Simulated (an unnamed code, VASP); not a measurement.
Two plane-wave programs on Ti2C

```
Ti C
1.0
     1.47612    0.89009    4.83792
    -1.57168    0.90065    4.86655
    -0.03864   -1.78689    4.85152
Ti C
2 1
Direct
  0.24969 0.23622 0.26225
  0.75437 0.75129 0.75479
  0.51251 0.50619 0.49726
```

Change from the starting cell: kmesh displaced: [1, 1, 1] Gamma-centred.

Alike in both runs: task single point; functional PBEsol; k mesh 1 × 1 × 1; occupations gaussian, width 0.1 eV; no spin polarisation.

|  | VASP | unnamed code |
| --- | --- | --- |
| version | VASP 6.6.1 | unnamed code |
| potentials or method | VASP PAW PBE potentials, release 64 (Ti_sv, C), cutoff 520 eV | scalar-relativistic, plane waves, PAW |
| valence electrons in the cell | 28 | 28 |

|  | VASP | unnamed code | unnamed code less VASP |
| --- | --- | --- | --- |
| gap on the k mesh at the Fermi level (eV) | 0.03 | 0.03 | +0.002 |
| least direct gap on the mesh (eV) | 0.03 | 0.03 | +0.002 |
| pressure (GPa) | 10.2 | 11.2 | +0.99 |
| traceless stress, the component that is largest in VASP (GPa) | -55.57 | -56.76 | -1.186 |
| rms of the force components (eV/Å) | 3.151 | 3.197 | +0.0457 |

VASP's potentials were made for PBE, not for PBEsol. Atom by atom the forces differ by 0.047 eV/Å (rms over components).

The k mesh is coarse, so the values compare programs but aren't converged.

Run times:

|  | VASP | unnamed code |
| --- | --- | --- |
| wall time | not given | 0.72 s |
| run on | 1 core | 1 thread |
| processor | Intel Xeon 6975P-C (Granite Rapids) | Intel Xeon at 2.7 GHz |
| launch command | `mpirun -np 1 vasp_gam > vasp.out` | `dft run input.yaml --threads 1 --pin off --max-ram 2560MiB --backend cpu --events-out ev --progress --plain --runs-dir out` |

Each run was timed once on a shared host, so it is rough. A time includes anything else that the run computed. The unnamed code was a development build. These times show the scale of the cost.
